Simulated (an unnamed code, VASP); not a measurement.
## Br: VASP beside the unnamed code

INCAR

```
SYSTEM = Br
PREC = Accurate
ENCUT = 520
EDIFF = 1E-7
ISMEAR = 0
SIGMA = 0.1
LREAL = .False.
LASPH = .True.
NELM = 100
ALGO = Normal
ISIF = 2
LWAVE = .False.
LCHARG = .False.
GGA = PE
NBANDS = 14
```

KPOINTS

```
regular mesh
0
Gamma
  16 12 6
  0 0 0
```

The input POSCAR:

```
Br
1.0
    2.6171676786      0.0000000000      0.0000000000
    0.0000000000      3.4022432824      0.0000000000
    0.0000000000      0.0000000000      8.8766629238
Br
2
Direct
    0.0000000000      0.0000000000      0.0000000000
    0.5000000000      0.5000000000      0.5000000000
```

Input for the unnamed code:

```yaml
crystal:
  lattice:
    - [2.6171676772, 0.0, 0.0]
    - [0.0, 3.4022432874, 0.0]
    - [0.0, 0.0, 8.8766629544]
  atoms:
    - { symbol: Br, position: [0.0, 0.0, 0.0] }
    - { symbol: Br, position: [0.5, 0.5, 0.5] }
basis:
  ecutwfc: 420
kpoints:
  mp_grid: { grid: [16, 12, 6] }
hamiltonian:
  xc: pbe
scf:
  occupations: { method: gaussian, width: 0.1 }
output:
  forces: true
  stress: true
  eigenvalues: true
```

Alike in both runs: task single point; functional PBE; k mesh 16 × 12 × 6; occupations gaussian, width 0.1 eV; no spin polarisation.

|  | VASP | unnamed code |
| --- | --- | --- |
| version | VASP 6.6.1 | unnamed code |
| potentials or method | VASP PAW PBE potentials, release 64 (Br) | scalar-relativistic, plane waves, PAW |
| plane-wave cutoff (eV) | 520 | 420 |
| valence electrons in the cell | 14 | 14 |

```tsv
	VASP	unnamed code	unnamed code less VASP
gap on the k mesh at the Fermi level (eV)	none	none	-
pressure (GPa)	-0.1	-0.1	0.00
traceless stress, the component that is largest in VASP (GPa)	-0.69	-0.70	-0.003
```

A gap of «none» marks a metal or a gap that the smearing closes.

Run times:

|  | VASP | unnamed code |
| --- | --- | --- |
| wall time | not given | 5.8 s |
| run on | 1 core | 1 thread |
| processor | Intel Xeon Platinum 8559C (Emerald Rapids) | not recorded |
| launch command | `mpirun -np 1 vasp_std > vasp.out` | `dft run input.yaml --threads 1 --pin off --max-ram 1331MiB --backend cpu --events-out ev --progress --plain --runs-dir out` |

Each run was timed once on a shared host, so it is rough. A run may also have computed things that aren't shown. The unnamed code was a development build. These times show the scale of the cost.
